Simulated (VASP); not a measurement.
# Si (Cmcm) in VASP: a series of runs, part 2 of 3

VASP 6.6.1.

## (3) Single point, PBE (engineering shear strain xy +0.0000, strain +e along x and -e along y +0.0525)

Input file INCAR:

```
SYSTEM = Si
  ALGO = Normal
  EDIFF = 1E-6
  ENCUT = 520
  GGA = PE
  ISIF = 2
  ISMEAR = 0
  LASPH = .True.
  LCHARG = .True.
  LELF = .True.
  LREAL = .False.
  LVHAR = .True.
  LWAVE = .False.
  NBANDS = 16
  NELM = 60
  PREC = Accurate
  SIGMA = 0.05
```

Input file KPOINTS:

```
k-points
0
Gamma
  12 12 6
  0 0 0
```

Input file POSCAR:

```
Si
1.0
    4.0532640203      0.0000000000      0.0000000000
   -2.0266320102      3.1600404326      0.0000000000
    0.0000000000      0.0000000000      6.3646810974
Si
4
Direct
    0.3333333333      0.6666666667      0.0629320729
    0.6666666667      0.3333333333      0.5629320729
    0.3333333333      0.6666666667      0.4370679271
    0.6666666667      0.3333333333      0.9370679271
```

Potentials or basis: VASP PAW PBE potentials, release 64 (Si).

Launch:

```bash
> cat potpaw_PBE.64/Si/POTCAR > POTCAR
> mpirun -np 1 vasp_std > vasp.out
```

OUTCAR:

```text
SYSTEM = Si
   EDIFF = 1E-6
   ENCUT = 520
   GGA = PE
   ISIF = 2
   ISMEAR = 0
   LASPH = .True.
   LREAL = .False.
   NELM = 60
   PREC = Accurate

 ion  position               nearest neighbor table
   1  0.333  0.667  0.063-   4 2.25   3 2.38   4 2.42   4 2.42
   2  0.667  0.333  0.563-   3 2.25   4 2.38   3 2.42   3 2.42
   3  0.333  0.667  0.437-   2 2.25   1 2.38   2 2.42   2 2.42
   4  0.667  0.333  0.937-   1 2.25   2 2.38   1 2.42   1 2.42

  Warning from LATTYP: Monoclinic adjustment (A1->A3, A2->A1, A3->A2)!
  LATTYP: Found a base centered orthorhombic cell.
 ALAT       =     4.0532640203
 B/A-ratio  =     1.5592571403
 C/A-ratio  =     1.5702606752

  Lattice vectors:

 A1 = (   2.0266320102,  -3.1600404326,   0.0000000000)
 A2 = (   2.0266320101,   3.1600404326,   0.0000000000)
 A3 = (   0.0000000000,   0.0000000000,   6.3646810974)

Analysis of symmetry for initial positions (statically):
=====================================================================
 Subroutine PRICEL returns:
 Original cell was already a primitive cell.

 Routine SETGRP: Setting up the symmetry group for a
 base centered orthorhombic supercell.

 Subroutine GETGRP returns: Found  8 space group operations
 (whereof  4 operations were pure point group operations)
 out of a pool of  8 trial point group operations.

The static configuration has the point symmetry C_2h.
 The point group associated with its full space group is D_2h.

Analysis of symmetry for dynamics (positions and initial velocities):
=====================================================================
 Subroutine PRICEL returns:
 Original cell was already a primitive cell.

 Routine SETGRP: Setting up the symmetry group for a
 base centered orthorhombic supercell.

 Subroutine GETGRP returns: Found  8 space group operations
 (whereof  4 operations were pure point group operations)
 out of a pool of  8 trial point group operations.

The dynamic configuration has the point symmetry C_2h.
 The point group associated with its full space group is D_2h.

 Subroutine INISYM returns: Found  8 space group operations
 (whereof  4 operations are pure point group operations),
 and found     1 'primitive' translations

----------------------------------------------------------------------------------------

                                     Primitive cell

  volume of cell :      81.5219

  direct lattice vectors                    reciprocal lattice vectors
     4.053264020  0.000000000  0.000000000     0.246714745  0.158225824  0.000000000
    -2.026632010  3.160040433  0.000000000     0.000000000  0.316451647  0.000000000
     0.000000000  0.000000000  6.364681097     0.000000000  0.000000000  0.157117063

  length of vectors
     4.053264020  3.754076829  6.364681097     0.293093120  0.316451647  0.157117063

  position of ions in fractional coordinates (direct lattice)
     0.333333333  0.666666667  0.062932073
     0.666666667  0.333333333  0.562932073
     0.333333333  0.666666667  0.437067927
     0.666666667  0.333333333  0.937067927

  ion indices of the primitive-cell ions
   primitive index   ion index
[... 28 lines left out ...]

 Found    172 irreducible k-points:

 Following reciprocal coordinates:
            Coordinates               Weight
  0.000000  0.000000  0.000000      1.000000
  0.083333  0.000000  0.000000      4.000000
  0.166667  0.000000  0.000000      4.000000
  0.250000  0.000000  0.000000      4.000000
  0.333333  0.000000  0.000000      4.000000
  0.416667  0.000000  0.000000      4.000000
[... 16 lines left out ...]
  0.333333  0.166667  0.000000      4.000000
  0.416667  0.166667  0.000000      4.000000
 [... further k-points ...]
   k-points           NKPTS =    172   k-points in BZ     NKDIM =    172   number of bands    NBANDS=     16
   number of dos      NEDOS =    301   number of ions     NIONS =      4
   total plane-waves  NPLWV =  40320
   dimension x,y,z NGX =    30 NGY =   28 NGZ =   48
   dimension x,y,z NGXF=    60 NGYF=   56 NGZF=   96
   ions per type =               4
   NGX,Y,Z   is equivalent  to a cutoff of  12.30, 12.40, 12.54 a.u.
   NGXF,Y,Z  is equivalent  to a cutoff of  24.61, 24.80, 25.08 a.u.
 SYSTEM =  Si
   PREC   = accura    normal or accurate (medium, high low for compatibility)
   ISTART =      0    job   : 0-new  1-cont  2-samecut
   ICHARG =      2    charge: 1-file 2-atom 10-const
   ISPIN  =      1    spin polarized calculation?
   LNONCOLLINEAR =      F non collinear calculations
   LSORBIT =      F    spin-orbit coupling
   LASPH  =      T    aspherical Exc in radial PAW
   ENCUT  =  520.0 eV  38.22 Ry    6.18 a.u.   7.54  6.98 11.83*2*pi/ulx,y,z
   NELM   =     60;   NELMIN=  2; NELMDL= -5     # of ELM steps
   EDIFF  = 0.1E-05   stopping-criterion for ELM
   LREAL  =      F    real-space projection
   EDIFFG = 0.1E-04   stopping-criterion for IOM
   NSW    =      0    number of steps for IOM
   IBRION =     -1    ionic relax: 0-MD 1-quasi-New 2-CG
   NFREE  =      0    steps in history (QN), initial steepest desc. (CG)
   ISIF   =      2    stress and relaxation
   ISYM   =      2    0-nonsym 1-usesym 2-fastsym
   POTIM  = 0.5000    time-step for ionic-motion
   TEBEG  =    0.0;   TEEND  =   0.0 temperature during run
   PSTRESS=    0.0 pullay stress
   NELECT =      16.0000    total number of electrons
   NUPDOWN=      -1.0000    fix difference up-down
   EMIN   =  10.00;   EMAX   =-10.00  energy-range for DOS
   EFERMI =   0.00;   METHOD = LEGACY
   ISMEAR =     0;   SIGMA  =   0.05  broadening in eV -4-tet -1-fermi 0-gaus
   EFERMI_NEDOS =   21; number of points for ismear=-14 and -15
   IALGO  =     38    algorithm
   IMIX   =      4    mixing-type and parameters
     AMIX     =   0.40;   BMIX     =  1.00
     AMIX_MAG =   1.60;   BMIX_MAG =  1.00
  volume/ion in A,a.u.               =      20.38       137.53
  Fermi-wavevector in a.u.,A,eV,Ry     =   0.951386  1.797859 12.315114  0.905135
  Thomas-Fermi vector in A             =   2.079851
   LORBIT       =      0    0 simple, 1 ext, 2 COOP (PROOUT), +10 PAW based schemes
   GGA     = PE    functional components
   LHFCALC =     F    Hartree Fock is set to
   AEXX    =    0.0000 exact exchange contribution
   IVDW    =     0    specifies the selected vdW correction
   LEPSILON=     F    determine dielectric tensor
   LRPA    =     F    only Hartree local field effects (RPA)
 non-spin polarized calculation
 Gauss-broadening in eV      SIGMA  =   0.05
  energy-cutoff  :      520.00
  volume of cell :       81.52
 maximum number of plane-waves:      2228
   NGX = 15   NGY = 13   NGZ = 23

 number of electron      16.0000000 magnetization

 Free energy of the ion-electron system (eV)
  ---------------------------------------------------
  ext. energy  EPLUGINS =         0.00000000
  ---------------------------------------------------
  free energy    TOTEN  =       -21.41194283 eV

  energy without entropy =      -21.41160535  energy(sigma->0) =      -21.41177409

 E-fermi :   5.8519     XC(G=0):  -9.3397

 val. band max:        5.8338395821   @ k =   0.0000   0.4167   0.0000
 cond. band min:       5.8535999009   @ k =   0.0833   0.0000   0.0000
 fundamental gap:      0.0197603188
 Fermi energy:         5.8519185562

 k-point     1 :       0.0000    0.0000    0.0000
  band No.  band energies     occupation
      1      -6.2197      2.00000
      2      -3.9819      2.00000
      3      -1.2639      2.00000
      4       4.2558      2.00000
      5       4.5261      2.00000
      6       5.5709      2.00000
[... 433 lines left out ...]
      3      -1.7200      2.00000
      4       0.1091      2.00000
      5       1.2628      2.00000
      6       2.1112      2.00000
[... 8 lines left out ...]
     15      12.0727      0.00000
     16      12.4382      0.00000

 [... further k-points ...]

------------------------ aborting loop because EDIFF is reached ----------------------------------------

  FORCE on cell =-STRESS in cart. coord.  units (eV):
  Direction    XX          YY          ZZ          XY          YZ          ZX
  --------------------------------------------------------------------------------------
  -------------------------------------------------------------------------------------
  Total       -4.0142924      5.2140399      0.0210511     -0.0000000     -0.0000000      0.0000000
  in kB      -78.8942593    102.4733075      0.4137241     -0.0000000     -0.0000000      0.0000000
  external PRESSURE =       7.9975908 kB  Pullay stress =       0.0000000 kB

 VOLUME and BASIS-vectors are now :
 -----------------------------------------------------------------------------
  energy-cutoff  :      520.00
  volume of cell :       81.52
      direct lattice vectors                 reciprocal lattice vectors
     4.053264020  0.000000000  0.000000000     0.246714745  0.158225824  0.000000000
    -2.026632010  3.160040433  0.000000000     0.000000000  0.316451647  0.000000000
     0.000000000  0.000000000  6.364681097     0.000000000  0.000000000  0.157117063

 POSITION                                       TOTAL-FORCE (eV/Angst)
 -----------------------------------------------------------------------------------
     -0.00000      2.10669      0.40054         0.000000     -0.987405      0.106647
      2.02663      1.05335      3.58288        -0.000000      0.987405      0.106647
     -0.00000      2.10669      2.78180         0.000000     -0.987405     -0.106647
      2.02663      1.05335      5.96414        -0.000000      0.987405     -0.106647
 -----------------------------------------------------------------------------------
    total drift:                               -0.000000      0.000000     -0.000000

  FREE ENERGIE OF THE ION-ELECTRON SYSTEM (eV)
  ---------------------------------------------------
  free  energy   TOTEN  =       -21.4119428273 eV

  energy  without entropy=      -21.4116053500  energy(sigma->0) =      -21.41177409
```

OSZICAR:

```text
N       E                     dE             d eps       ncg     rms          rms(c)
DAV:   1     0.265778445814E+02    0.26578E+02   -0.59712E+03  5504   0.819E+02
DAV:   2    -0.198805132969E+02   -0.46458E+02   -0.41979E+02  7464   0.120E+02
DAV:   3    -0.217756949498E+02   -0.18952E+01   -0.18778E+01  7416   0.227E+01
DAV:   4    -0.217982989308E+02   -0.22604E-01   -0.22599E-01  6928   0.319E+00
DAV:   5    -0.217987012457E+02   -0.40231E-03   -0.40228E-03  7432   0.403E-01    0.681E+00
DAV:   6    -0.215246785979E+02    0.27402E+00   -0.12752E-01  6776   0.181E+00    0.411E+00
DAV:   7    -0.214103145900E+02    0.11436E+00   -0.25653E-01  6920   0.256E+00    0.329E-01
DAV:   8    -0.214113280868E+02   -0.10135E-02   -0.26281E-02  6384   0.956E-01    0.221E-01
DAV:   9    -0.214118400894E+02   -0.51200E-03   -0.15241E-03  7176   0.242E-01    0.121E-01
DAV:  10    -0.214119009271E+02   -0.60838E-04   -0.62943E-04  6600   0.138E-01    0.298E-02
DAV:  11    -0.214119351425E+02   -0.34215E-04   -0.87278E-05  7584   0.494E-02    0.329E-02
DAV:  12    -0.214119378553E+02   -0.27128E-05   -0.49887E-06  6544   0.134E-02    0.172E-02
DAV:  13    -0.214119426848E+02   -0.48295E-05   -0.87877E-06  6456   0.155E-02    0.152E-03
DAV:  14    -0.214119428273E+02   -0.14249E-06   -0.27196E-07  4752   0.306E-03
   1 F= -.21411943E+02 E0= -.21411774E+02  d E =-.337477E-03
```

Wall time 92 s (1 thread of Intel Xeon 6975P-C (Granite Rapids), shared host); peak memory 0.29 GiB.

Results:

```
Free energy            : -21.4119 eV
Pressure               : 0.8 GPa
Largest force          : 0.993 eV/Å
Band gap on the k mesh : zero (bands 8 and 9 overlap by 0.31 eV)
```

Forces in eV/Å, atoms in the order of the input:
```
Si   0.000 -0.987  0.107
Si   0.000  0.987  0.107
Si   0.000 -0.987 -0.107
Si   0.000  0.987 -0.107
```

Caveat: the cell differs from its parent crystal (engineering shear strain xy +0.0000, strain +e along x and -e along y +0.0525); the stress differs along the axes, from -8 to 10 GPa; semilocal functionals underestimate gaps, and a narrow one can read as zero.

(Part 2 of 3 ends here.)

The gap in the log of VASP goes by the Fermi energy; the results here count the filled bands.